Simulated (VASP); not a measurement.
A run of VASP 6.6.1 is set up as follows.

The input INCAR:

```
SYSTEM = H
ALGO = Normal
EDIFF = 1E-8
ENCUT = 520
GGA = PE
ISIF = 2
ISMEAR = -1
LASPH = .TRUE.
LCHARG = .FALSE.
LEFG = .TRUE.
LREAL = .FALSE.
LWAVE = .FALSE.
NBANDS = 6
NELM = 80
PREC = Accurate
SIGMA = 0.05
```

File KPOINTS:

```
k-points
0
G
  20 20 20
  0 0 0
```

The input POSCAR:

```
H
1.0
   -0.8898372706      0.8898372706      0.8898372706
    0.8898372706     -0.8898372706      0.8898372706
    0.8898372706      0.8898372706     -0.8898372706
H
1
Direct
    0.0000000000      0.0000000000      0.0000000000
```

Potentials or basis: VASP PAW PBE potentials, release 64 (H).

Command:

```bash
$ cat potpaw_PBE.64/H/POTCAR > POTCAR
$ mpirun -np 1 vasp_std > vasp.out
```

(1) What does it give for the pressure?

## Answers

(1) 5.5 GPa.

Caveat: without QUAD_EFG the Cq values of the log hold for a quadrupole moment of 1 mb, not for the nuclei.

Run time: the VASP run behind this took 2.7 s of wall time on one MPI rank of AMD EPYC 9R45 (Zen 5). The host was shared with other jobs.
